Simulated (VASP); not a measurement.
# NaHF2 (R-3m) in VASP: further runs

The runs below take NaHF2 through single point, with PBEsol+D3(BJ).

Everything below comes from runs of VASP 6.6.1. Logs are shortened: lines on timing, memory, paths and dates and some standing lists are left out, and cuts for length are marked.

## 1. The cell of the first run

Symmetry: R-3m, No. 166, trigonal system. The conventional cell has a = 3.188 Å, b = 3.188 Å, c = 16.668 Å, α = 90.00°, β = 90.00°, γ = 120.00°. Na (site symmetry -3m) has 6 F at 2.31 Å and 6 Na at 3.19 Å within 3.2 Å. Within 1.9 Å of H (site symmetry -3m) lie 2 F at 1.39 Å. Within 1.9 Å of F (site symmetry 3m) lie 1 H at 1.39 Å.

## 2. Single point, PBEsol+D3(BJ)

Contents of INCAR:

```
PREC = Accurate
ENCUT = 520
EDIFF = 1E-6
ISMEAR = 0
SIGMA = 0.05
LREAL = F
LASPH = T
NELM = 100
ALGO = Normal
ISIF = 2
LWAVE = F
LCHARG = T
GGA = PS
IVDW = 12
LELF = T
LVHAR = T
NBANDS = 19
```

Contents of KPOINTS:

```
regular mesh
0
Gamma
  9 9 9
```

Contents of POSCAR:

```
NaHF2
1.0
    1.5939000000      0.9202385941      5.5561000000
   -1.5939000000      0.9202385941      5.5561000000
    0.0000000000     -1.8404771881      5.5561000000
Na H F
1 1 2
Direct
    0.0000000000      0.0000000000      0.0000000000
    0.5000000000      0.5000000000      0.5000000000
    0.4168825606      0.4168825606      0.4168825606
    0.5831174394      0.5831174394      0.5831174394
```

Potentials or basis: VASP PAW PBE potentials, release 64 (Na_pv, H, F).

On the command line:

```
$ cat potpaw_PBE.64/Na_pv/POTCAR potpaw_PBE.64/H/POTCAR potpaw_PBE.64/F/POTCAR > POTCAR
$ mpirun -np 1 vasp_std > vasp.out
```

OUTCAR:

```text
PREC = Accurate
   ENCUT = 520
   EDIFF = 1E-6
   ISMEAR = 0
   LREAL = F
   LASPH = T
   NELM = 100
   ISIF = 2
   GGA = PS
   IVDW = 12
 IVDW          = 12

 ion  position               nearest neighbor table
   1  0.000  0.000  0.000-   4 2.31   4 2.31   3 2.31   3 2.31   4 2.31   3 2.31
   2  0.500  0.500  0.500-   3 1.39   4 1.39
   3  0.417  0.417  0.417-   2 1.39   1 2.31   1 2.31   1 2.31
   4  0.583  0.583  0.583-   2 1.39   1 2.31   1 2.31   1 2.31

  LATTYP: Found a trigonal (rhomboedric) cell.
 ALAT       =     5.8529995293
 COS(alpha) =     0.8516815567

  Lattice vectors:

 A1 = (   1.5939000000,   0.9202385941,   5.5561000000)
 A2 = (  -1.5939000000,   0.9202385941,   5.5561000000)
 A3 = (   0.0000000000,  -1.8404771881,   5.5561000000)

Analysis of symmetry for initial positions (statically):
=====================================================================
 Subroutine PRICEL returns:
 Original cell was already a primitive cell.

 Routine SETGRP: Setting up the symmetry group for a
 trigonal (rhombohedral) supercell.

 Subroutine GETGRP returns: Found 12 space group operations
 (whereof 12 operations were pure point group operations)
 out of a pool of 12 trial point group operations.

The static configuration has the point symmetry D_3d.

Analysis of symmetry for dynamics (positions and initial velocities):
=====================================================================
 Subroutine PRICEL returns:
 Original cell was already a primitive cell.

 Routine SETGRP: Setting up the symmetry group for a
 trigonal (rhombohedral) supercell.

 Subroutine GETGRP returns: Found 12 space group operations
 (whereof 12 operations were pure point group operations)
 out of a pool of 12 trial point group operations.

The dynamic configuration has the point symmetry D_3d.

 Subroutine INISYM returns: Found 12 space group operations
 (whereof 12 operations are pure point group operations),
 and found     1 'primitive' translations

----------------------------------------------------------------------------------------

                                     Primitive cell

  volume of cell :      48.8971

  direct lattice vectors                    reciprocal lattice vectors
     1.593900000  0.920238594  5.556100000     0.313695966  0.181112450  0.059994121
    -1.593900000  0.920238594  5.556100000    -0.313695966  0.181112450  0.059994121
     0.000000000 -1.840477188  5.556100000     0.000000000 -0.362224901  0.059994121

  length of vectors
     5.852999529  5.852999529  5.852999529     0.367159602  0.367159602  0.367159602

  position of ions in fractional coordinates (direct lattice)
     0.000000000  0.000000000  0.000000000
     0.500000000  0.500000000  0.500000000
     0.416882561  0.416882561  0.416882561
     0.583117439  0.583117439  0.583117439

  ion indices of the primitive-cell ions
   primitive index   ion index
                 1           1
                 2           2
                 3           3
                 4           4

----------------------------------------------------------------------------------------

 KPOINTS: regular mesh

Automatic generation of k-mesh.
 Grid dimensions read from file:
 generate k-points for:    9    9    9

 Generating k-lattice:

  Cartesian coordinates                     Fractional coordinates (reciprocal lattice)
     0.034855107  0.020123606  0.006666013     0.111111111 -0.000000000  0.000000000
    -0.034855107  0.020123606  0.006666013    -0.000000000  0.111111111  0.000000000
     0.000000000 -0.040247211  0.006666013     0.000000000  0.000000000  0.111111111

  Length of vectors
     0.040795511  0.040795511  0.040795511

  Shift w.r.t. Gamma in fractional coordinates (k-lattice)
     0.000000000  0.000000000  0.000000000

 Subroutine IBZKPT returns following result:
 ===========================================

 Found     85 irreducible k-points:

 Following reciprocal coordinates:
            Coordinates               Weight
  0.000000  0.000000  0.000000      1.000000
  0.111111 -0.000000 -0.000000      6.000000
  0.222222  0.000000  0.000000      6.000000
  0.333333  0.000000  0.000000      6.000000
  0.444444  0.000000  0.000000      6.000000
  0.111111  0.111111 -0.000000      6.000000
[... 16 lines left out ...]
 -0.333333  0.333333  0.000000      6.000000
  0.444444  0.444444  0.000000      6.000000
 [... further k-points ...]
   k-points           NKPTS =     85   k-points in BZ     NKDIM =     85   number of bands    NBANDS=     19
   number of dos      NEDOS =    301   number of ions     NIONS =      4
   total plane-waves  NPLWV = 110592
   dimension x,y,z NGX =    48 NGY =   48 NGZ =   48
   dimension x,y,z NGXF=    96 NGYF=   96 NGZF=   96
   ions per type =               1   1   2
   NGX,Y,Z   is equivalent  to a cutoff of  13.63, 13.63, 13.63 a.u.
   NGXF,Y,Z  is equivalent  to a cutoff of  27.27, 27.27, 27.27 a.u.
 SYSTEM =  unknown system
   PREC   = accura    normal or accurate (medium, high low for compatibility)
   ISTART =      0    job   : 0-new  1-cont  2-samecut
   ICHARG =      2    charge: 1-file 2-atom 10-const
   ISPIN  =      1    spin polarized calculation?
   LNONCOLLINEAR =      F non collinear calculations
   LSORBIT =      F    spin-orbit coupling
   LASPH  =      T    aspherical Exc in radial PAW
   ENCUT  =  520.0 eV  38.22 Ry    6.18 a.u.  10.88 10.88 10.88*2*pi/ulx,y,z
   NELM   =    100;   NELMIN=  2; NELMDL= -5     # of ELM steps
   EDIFF  = 0.1E-05   stopping-criterion for ELM
   LREAL  =      F    real-space projection
[... 7 lines left out ...]
   TEBEG  =    0.0;   TEEND  =   0.0 temperature during run
   PSTRESS=    0.0 pullay stress
   NELECT =      22.0000    total number of electrons
   NUPDOWN=      -1.0000    fix difference up-down
   EMIN   =  10.00;   EMAX   =-10.00  energy-range for DOS
   EFERMI =   0.00;   METHOD = LEGACY
   ISMEAR =     0;   SIGMA  =   0.05  broadening in eV -4-tet -1-fermi 0-gaus
   EFERMI_NEDOS =   21; number of points for ismear=-14 and -15
   IALGO  =     38    algorithm
   IMIX   =      4    mixing-type and parameters
     AMIX     =   0.40;   BMIX     =  1.00
     AMIX_MAG =   1.60;   BMIX_MAG =  1.00
  volume/ion in A,a.u.               =      12.22        82.49
  Fermi-wavevector in a.u.,A,eV,Ry     =   1.254454  2.370575 21.410878  1.573655
  Thomas-Fermi vector in A             =   2.388258
   LORBIT       =      0    0 simple, 1 ext, 2 COOP (PROOUT), +10 PAW based schemes
   GGA     = PS    functional components
   LHFCALC =     F    Hartree Fock is set to
   AEXX    =    0.0000 exact exchange contribution
   IVDW    =    12    specifies the selected vdW correction
   LEPSILON=     F    determine dielectric tensor
   LRPA    =     F    only Hartree local field effects (RPA)
 non-spin polarized calculation
 Gauss-broadening in eV      SIGMA  =   0.05
  energy-cutoff  :      520.00
  volume of cell :       48.90
 maximum number of plane-waves:      1329
 NGX is ok and might be reduce to    48

 number of electron      22.0000004 magnetization

 Free energy of the ion-electron system (eV)
  ---------------------------------------------------
  ext. energy  EPLUGINS =         0.00000000
  ---------------------------------------------------
  free energy    TOTEN  =       -16.54932202 eV

  energy without entropy =      -16.54932202  energy(sigma->0) =      -16.54932202

 E-fermi :  -3.5955     XC(G=0):  -8.2831

 val. band max:       -3.7974529774   @ k =   0.4444   0.4444   0.4444
 cond. band min:       1.6877868656   @ k =   0.0000   0.0000   0.0000
 fundamental gap:      5.4852398429
 Fermi energy:        -3.5955381789

 k-point     1 :       0.0000    0.0000    0.0000
  band No.  band energies     occupation
      1     -23.4636      2.00000
      2     -23.4573      2.00000
      3     -22.6087      2.00000
      4     -22.6087      2.00000
      5     -22.1620      2.00000
      6      -7.8625      2.00000
[... 11 lines left out ...]
     18      18.9506      0.00000
     19      18.9507      0.00000

 k-point     2 :       0.1111   -0.0000   -0.0000
  band No.  band energies     occupation
      1     -23.4920      2.00000
      2     -23.4068      2.00000
      3     -22.6126      2.00000
      4     -22.5855      2.00000
      5     -22.1890      2.00000
      6      -7.7994      2.00000
[... 11 lines left out ...]
     18      16.9816      0.00000
     19      18.3494      0.00000

 k-point     3 :       0.2222    0.0000    0.0000
  band No.  band energies     occupation
      1     -23.5351      2.00000
      2     -23.2944      2.00000
      3     -22.6224      2.00000
      4     -22.5329      2.00000
      5     -22.2638      2.00000
      6      -7.6365      2.00000
[... 11 lines left out ...]
     18      16.5719      0.00000
     19      16.8591      0.00000

 k-point     4 :       0.3333    0.0000    0.0000
  band No.  band energies     occupation
      1     -23.5787      2.00000
      2     -23.1370      2.00000
      3     -22.6336      2.00000
      4     -22.5084      2.00000
      5     -22.3469      2.00000
      6      -7.4452      2.00000
[... 407 lines left out ...]
     18      14.3602      0.00000
     19      16.0565      0.00000

 k-point    23 :      -0.3333    0.3333    0.0000
  band No.  band energies     occupation
      1     -23.4456      2.00000
      2     -23.2403      2.00000
      3     -22.5689      2.00000
      4     -22.4980      2.00000
      5     -22.4022      2.00000
      6      -7.2217      2.00000
[... 11 lines left out ...]
     18      14.4853      0.00000
     19      16.3105      0.00000

 k-point    24 :       0.4444    0.4444    0.0000
  band No.  band energies     occupation
      1     -23.4286      2.00000
      2     -23.2691      2.00000
      3     -22.6409      2.00000
      4     -22.5861      2.00000
      5     -22.2495      2.00000
      6      -7.2573      2.00000
[... 11 lines left out ...]
     18      15.8803      0.00000
     19      16.3494      0.00000

 [... further k-points ...]

------------------------ aborting loop because EDIFF is reached ----------------------------------------

 Edisp (eV)   -0.27384

 E8    (eV) :    -0.1617

  FORCE on cell =-STRESS in cart. coord.  units (eV):
  Direction    XX          YY          ZZ          XY          YZ          ZX
  --------------------------------------------------------------------------------------
  -------------------------------------------------------------------------------------
  Total       0.54020     0.54020   -10.27974    -0.00000    -0.00000    -0.00000
  in kB      17.70027    17.70027  -336.82943    -0.00000    -0.00000    -0.00000
  external pressure =     -100.48 kB  Pullay stress =        0.00 kB

 VOLUME and BASIS-vectors are now :
 -----------------------------------------------------------------------------
  energy-cutoff  :      520.00
  volume of cell :       48.90
      direct lattice vectors                 reciprocal lattice vectors
     1.593900000  0.920238594  5.556100000     0.313695966  0.181112450  0.059994121
    -1.593900000  0.920238594  5.556100000    -0.313695966  0.181112450  0.059994121
     0.000000000 -1.840477188  5.556100000     0.000000000 -0.362224901  0.059994121

 POSITION                                       TOTAL-FORCE (eV/Angst)
 -----------------------------------------------------------------------------------
      0.00000      0.00000      0.00000         0.000000     -0.000000      0.000000
      0.00000      0.00000      8.33415        -0.000000     -0.000000      0.000000
      0.00000      0.00000      6.94872         0.000000      0.000000      2.574742
      0.00000      0.00000      9.71958         0.000000     -0.000000     -2.574742
 -----------------------------------------------------------------------------------
    total drift:                                0.000000     -0.000000     -0.000000

  FREE ENERGIE OF THE ION-ELECTRON SYSTEM (eV)
  ---------------------------------------------------
  free  energy   TOTEN  =       -16.8231573168 eV

  energy  without entropy=      -16.8231573168  energy(sigma->0) =      -16.82315732
```

Wall time 6.3 min (1 thread of Oxide Virtual Turin-like, shared host); peak memory 0.32 GiB.

What came out:

| Item | Value |
| --- | --- |
| Free energy | -16.8232 eV |
| Pressure | -10.0 GPa |
| Largest force | 2.575 eV/Å |
| Band gap on the k mesh | 5.49 eV (least direct gap 5.59 eV) |
| Dispersion energy per atom | -0.068 eV |

Forces in eV/Å, atoms in the order of the input:
```
Na   0.000  0.000  0.000
H    0.000  0.000  0.000
F    0.000  0.000  2.575
F    0.000  0.000 -2.575
```

Caveat: the stress differs along the axes, from -34 to 2 GPa; the PAW data sets were made with another functional, which shifts forces and pressure a little.

(Part 1 of 3 ends here.)
